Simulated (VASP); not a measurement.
Write the native input for VASP 6.6.1 that does the following.

* Task: relaxation of cell and atoms
* Functional: PBE
* Potentials or basis: VASP PAW PBE potentials, release 64 (Ti_sv, Se)
* Cutoff: 500 eV
* k mesh: 6 × 6 × 6
* Occupations: gaussian, width 0.1 eV
* Spin: collinear spin
* Starting moments: [1.0, 0.0] μB
* Dipole correction: no
* Further INCAR settings: ALGO = Normal; EDIFF = 1e-07; IBRION = 2; EDIFFG = -0.04; NSW = 90; ISIF = 3

The structure of TiSe lies in POSCAR:

```
TiSe
1.0
    3.2981222300      0.0000000000      0.0000000000
    0.0000000000      3.2981222300      0.0000000000
    0.0000000000      0.0000000000      3.2981222300
Ti Se
1 1
Direct
    0.0000000000      0.0000000000      0.0000000000
    0.5000000000      0.5000000000      0.5000000000
```

The cell was generated, and may not be a known phase.

One way to write it, as run:

INCAR

```
ALGO = Normal
EDIFF = 1E-7
EDIFFG = -0.04
ENCUT = 500
GGA = PE
GGA_COMPAT = False
IBRION = 2
ISIF = 3
ISMEAR = 0
ISPIN = 2
LASPH = True
LCHARG = False
LMAXMIX = 4
LORBIT = 11
LREAL = False
LWAVE = False
MAGMOM = 1 0
NELM = 200
NELMIN = 4
NSW = 90
PREC = Accurate
SIGMA = 0.1
```

KPOINTS

```
k-points
0
Gamma
  6 6 6
```

Potentials or basis: VASP PAW PBE potentials, release 64 (Ti_sv, Se).

The run is started by

```bash
$ cat potpaw_PBE.64/Ti_sv/POTCAR potpaw_PBE.64/Se/POTCAR > POTCAR
$ mpirun -np 1 vasp_std > vasp.out
```

It gave:

```json
{
  "Relaxed volume": "16.48 Å³/atom",
  "Relaxed cell": "a = 3.206 Å, b = 3.206 Å, c = 3.206 Å, α = 90.00°, β = 90.00°, γ = 90.00°",
  "Space group after relaxing (to 0.1 Å)": "Pm-3m (No. 221)",
  "Energy gained by relaxing": "40.5 meV/atom",
  "Ionic steps": "3",
  "Pressure after relaxing": "0.0 GPa",
  "Band gap on the k mesh": "zero (filled and empty bands overlap)",
  "Net moment": "0.00 μB per cell",
  "Valence electrons inside the program's atomic spheres": "Ti 10.19; Se 3.92"
}
```

It took 45 s on 1 thread of Intel(R) Xeon(R) Processor (Emerald Rapids) (shared host), peak memory 0.16 GiB.
